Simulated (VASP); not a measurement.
# MgZn5Te6 (P4/mmm) in VASP: single point with PBE

Aim: the single point of MgZn5Te6 with PBE.

Everything below comes from runs of VASP 6.6.1. Logs are shortened: lines on timing, memory, paths and dates and some standing lists are left out, and cuts for length are marked.

**1. The cell of the first run**

The structure is tetragonal, space group P4/mmm (No. 123). Conventional cell: a = 4.125 Å, b = 4.125 Å, c = 17.499 Å, α = 90.00°, β = 90.00°, γ = 90.00°. Within 3.8 Å of Mg (site symmetry 4/mmm) lie 6 Te at 2.92 Å. Within 3.8 Å of Zn (site symmetry 4mm) lie 6 Te at 2.92 Å. Within 3.8 Å of Zn (site symmetry 4mm) lie 6 Te at 2.92 Å. Within 3.8 Å of Zn (site symmetry 4/mmm) lie 6 Te at 2.92 Å. Te (site symmetry 4mm) has 5 Zn at 2.92 Å and 1 Mg at 2.92 Å within 3.8 Å. Within 3.8 Å of Te (site symmetry 4/mmm) lie 4 Mg at 2.92 Å and 2 Zn at 2.92 Å. Te (site symmetry 4mm) has 6 Zn at 2.92 Å within 3.8 Å. Within 3.8 Å of Te (site symmetry 4/mmm) lie 6 Zn at 2.92 Å.

**2. Single point, PBE**

Contents of INCAR:

```
PREC     = Accurate       # precision mode
ENCUT    = 600            # plane-wave cutoff, eV
EDIFF    = 1E-6           # SCF threshold, eV
ISMEAR   = 0              # smearing method
SIGMA    = 0.1            # smearing width, eV
LREAL    = F              # projectors in reciprocal space
LASPH    = T              # aspherical terms in the spheres
NELM     = 120            # most SCF steps
ALGO     = Normal         # electronic algorithm
ISIF     = 2              # what is computed and relaxed
LWAVE    = F              # write WAVECAR
LCHARG   = F              # write CHGCAR
GGA      = PE             # functional
NBANDS   = 61             # bands
GGA_COMPAT= F
```

Contents of KPOINTS:

```
Automatic mesh
0
Gamma
  4 4 1
```

Contents of POSCAR:

```
MgZn5Te6
1.0
    4.1245620100      0.0000000000      0.0000000000
    0.0000000000      4.1245620100      0.0000000000
    0.0000000000      0.0000000000     17.4990345800
Mg Zn Te
1 5 6
Direct
    0.0000000000      0.0000000000      0.0000000000
    0.0000000000      0.0000000000      0.6666666700
    0.5000000000      0.5000000000      0.8333333300
    0.5000000000      0.5000000000      0.1666666700
    0.0000000000      0.0000000000      0.3333333300
    0.5000000000      0.5000000000      0.5000000000
    0.0000000000      0.0000000000      0.8333333300
    0.5000000000      0.5000000000      0.0000000000
    0.0000000000      0.0000000000      0.1666666700
    0.5000000000      0.5000000000      0.3333333300
    0.0000000000      0.0000000000      0.5000000000
    0.5000000000      0.5000000000      0.6666666700
```

Potentials or basis: VASP PAW PBE potentials, release 64 (Mg, Zn, Te).

Started as:

```
> cat potpaw_PBE.64/Mg/POTCAR potpaw_PBE.64/Zn/POTCAR potpaw_PBE.64/Te/POTCAR > POTCAR
> mpirun -np 1 vasp_std > vasp.out
```

OUTCAR:

```text
PREC = Accurate
   ENCUT = 600
   EDIFF = 1E-6
   ISMEAR = 0
   LREAL = F
   LASPH = T
   NELM = 120
   ISIF = 2
   GGA = PE

 ion  position               nearest neighbor table
   1  0.000  0.000  0.000-   8 2.92   8 2.92   8 2.92   8 2.92   9 2.92   7 2.92
   2  0.000  0.000  0.667-   7 2.92  12 2.92  12 2.92  12 2.92  12 2.92  11 2.92
   3  0.500  0.500  0.833-  12 2.92   7 2.92   7 2.92   7 2.92   7 2.92   8 2.92
   4  0.500  0.500  0.167-  10 2.92   9 2.92   9 2.92   9 2.92   9 2.92   8 2.92
   5  0.000  0.000  0.333-   9 2.92  10 2.92  10 2.92  10 2.92  10 2.92  11 2.92
   6  0.500  0.500  0.500-  11 2.92  11 2.92  11 2.92  11 2.92  12 2.92  10 2.92
   7  0.000  0.000  0.833-   2 2.92   3 2.92   3 2.92   3 2.92   3 2.92   1 2.92
   8  0.500  0.500  0.000-   1 2.92   1 2.92   1 2.92   1 2.92   4 2.92   3 2.92
   9  0.000  0.000  0.167-   5 2.92   4 2.92   4 2.92   4 2.92   4 2.92   1 2.92
  10  0.500  0.500  0.333-   4 2.92   5 2.92   5 2.92   5 2.92   5 2.92   6 2.92
  11  0.000  0.000  0.500-   6 2.92   6 2.92   6 2.92   6 2.92   2 2.92   5 2.92
  12  0.500  0.500  0.667-   3 2.92   2 2.92   2 2.92   2 2.92   2 2.92   6 2.92

  LATTYP: Found a simple tetragonal cell.
 ALAT       =     4.1245620100
 C/A-ratio  =     4.2426406822

  Lattice vectors:

 A1 = (   4.1245620100,   0.0000000000,   0.0000000000)
 A2 = (   0.0000000000,   4.1245620100,   0.0000000000)
 A3 = (   0.0000000000,   0.0000000000,  17.4990345800)

Analysis of symmetry for initial positions (statically):
=====================================================================
 Subroutine PRICEL returns:
 Original cell was already a primitive cell.

 Routine SETGRP: Setting up the symmetry group for a
 simple tetragonal supercell.

 Subroutine GETGRP returns: Found 16 space group operations
 (whereof 16 operations were pure point group operations)
 out of a pool of 16 trial point group operations.

The static configuration has the point symmetry D_4h.

Analysis of symmetry for dynamics (positions and initial velocities):
=====================================================================
 Subroutine PRICEL returns:
 Original cell was already a primitive cell.

 Routine SETGRP: Setting up the symmetry group for a
 simple tetragonal supercell.

 Subroutine GETGRP returns: Found 16 space group operations
 (whereof 16 operations were pure point group operations)
 out of a pool of 16 trial point group operations.

[... 111 lines left out ...]
   PSTRESS=    0.0 pullay stress
   NELECT =      98.0000    total number of electrons
   NUPDOWN=      -1.0000    fix difference up-down
   EMIN   =  10.00;   EMAX   =-10.00  energy-range for DOS
   EFERMI =   0.00;   METHOD = LEGACY
   ISMEAR =     0;   SIGMA  =   0.10  broadening in eV -4-tet -1-fermi 0-gaus
   EFERMI_NEDOS =   21; number of points for ismear=-14 and -15
   IALGO  =     38    algorithm
   IMIX   =      4    mixing-type and parameters
     AMIX     =   0.40;   BMIX     =  1.00
     AMIX_MAG =   1.60;   BMIX_MAG =  1.00
  volume/ion in A,a.u.               =      24.81       167.41
  Fermi-wavevector in a.u.,A,eV,Ry     =   1.130386  2.136121 17.385164  1.277773
  Thomas-Fermi vector in A             =   2.267083
   LORBIT       =      0    0 simple, 1 ext, 2 COOP (PROOUT), +10 PAW based schemes
   GGA     = PE    functional components
   LHFCALC =     F    Hartree Fock is set to
   AEXX    =    0.0000 exact exchange contribution
   IVDW    =     0    specifies the selected vdW correction
   LEPSILON=     F    determine dielectric tensor
   LRPA    =     F    only Hartree local field effects (RPA)
 non-spin polarized calculation
 Gauss-broadening in eV      SIGMA  =   0.10
  energy-cutoff  :      600.00
  volume of cell :      297.69
 maximum number of plane-waves:      9952
 NGX is ok and might be reduce to    36
   NGX = 17   NGY = 17   NGZ = 69

 number of electron      97.9999965 magnetization

 Free energy of the ion-electron system (eV)
  ---------------------------------------------------
  ext. energy  EPLUGINS =         0.00000000
  ---------------------------------------------------
  free energy    TOTEN  =       -28.87455288 eV

  energy without entropy =      -28.84419636  energy(sigma->0) =      -28.85937462

 E-fermi :   4.6323     XC(G=0):  -9.7765

 val. band max:        4.6039533713   @ k =   0.0000   0.0000   0.0000
 cond. band min:       4.7053048502   @ k =   0.2500   0.0000   0.0000
 fundamental gap:      0.1013514789
 Fermi energy:         4.6323322699

 k-point     1 :       0.0000    0.0000    0.0000
  band No.  band energies     occupation
      1      -7.4147      2.00000
      2      -7.0830      2.00000
      3      -7.0536      2.00000
      4      -6.3020      2.00000
      5      -6.2625      2.00000
      6      -5.8236      2.00000
[... 373 lines left out ...]
     60      10.1359      0.00000
     61      10.1359      0.00000

------------------------ aborting loop because EDIFF is reached ----------------------------------------

  FORCE on cell =-STRESS in cart. coord.  units (eV):
  Direction    XX          YY          ZZ          XY          YZ          ZX
  --------------------------------------------------------------------------------------
  -------------------------------------------------------------------------------------
  Total        0.1066767      0.1066767     -2.0261644      0.0000000      0.0000000      0.0000000
  in kB        0.5741304      0.5741304    -10.9047444      0.0000000      0.0000000      0.0000000
  external PRESSURE =      -3.2521612 kB  Pullay stress =       0.0000000 kB

 VOLUME and BASIS-vectors are now :
 -----------------------------------------------------------------------------
  energy-cutoff  :      600.00
  volume of cell :      297.69
      direct lattice vectors                 reciprocal lattice vectors
     4.124562010  0.000000000  0.000000000     0.242449986  0.000000000  0.000000000
     0.000000000  4.124562010  0.000000000     0.000000000  0.242449986  0.000000000
     0.000000000  0.000000000 17.499034580     0.000000000  0.000000000  0.057146010

 POSITION                                       TOTAL-FORCE (eV/Angst)
 -----------------------------------------------------------------------------------
      0.00000      0.00000      0.00000        -0.000000      0.000000      0.000000
      0.00000      0.00000     11.66602        -0.000000      0.000000      0.000075
      2.06228      2.06228     14.58253         0.000000     -0.000000     -0.041939
      2.06228      2.06228      2.91651        -0.000000     -0.000000      0.041939
      0.00000      0.00000      5.83301        -0.000000      0.000000     -0.000075
      2.06228      2.06228      8.74952        -0.000000      0.000000      0.000000
      0.00000      0.00000     14.58253        -0.000000      0.000000     -0.237238
      2.06228      2.06228      0.00000        -0.000000      0.000000      0.000000
      0.00000      0.00000      2.91651        -0.000000      0.000000      0.237238
      2.06228      2.06228      5.83301        -0.000000      0.000000      0.059544
      0.00000      0.00000      8.74952        -0.000000      0.000000      0.000000
      2.06228      2.06228     11.66602        -0.000000      0.000000     -0.059544
 -----------------------------------------------------------------------------------
    total drift:                                0.000000      0.000000      0.000000

  FREE ENERGIE OF THE ION-ELECTRON SYSTEM (eV)
  ---------------------------------------------------
  free  energy   TOTEN  =       -28.8745528774 eV

  energy  without entropy=      -28.8441963554  energy(sigma->0) =      -28.85937462
```

stdout:

```text
POSCAR found type information on POSCAR MgZnTe
 POSCAR found :  3 types and      12 ions
 scaLAPACK will be used
 LDA part: xc-table for (Slater+PW92), standard interpolation
 POSCAR, INCAR and KPOINTS ok, starting setup
 FFT: planning ... GRIDC
 FFT: planning ... GRID_SOFT
 FFT: planning ... GRID
 WAVECAR not read
 entering main loop
```

It took 3.3 min on 1 thread of Intel Xeon 8481C, shared host; peak memory 0.5 GiB.

What came out:

```
Free energy            : -28.8746 eV
Pressure               : -0.3 GPa
Largest force          : 0.237 eV/Å
Band gap on the k mesh : zero (bands 49 and 50 overlap by 1.89 eV)
```

Forces on the atoms (eV/Å):
```
Mg   0.000  0.000  0.000
Zn   0.000  0.000  0.000
Zn   0.000  0.000 -0.042
Zn   0.000  0.000  0.042
Zn   0.000  0.000  0.000
Zn   0.000  0.000  0.000
Te   0.000  0.000 -0.237
Te   0.000  0.000  0.000
Te   0.000  0.000  0.237
Te   0.000  0.000  0.060
Te   0.000  0.000  0.000
Te   0.000  0.000 -0.060
```

Caveat: the k points lie up to 0.38 Å⁻¹ apart, too coarse for converged energies and pressures of a metal; spin-orbit coupling is left out, which moves the levels of the heavy elements.

The gap in the log of VASP goes by the Fermi energy; the results here count the filled bands.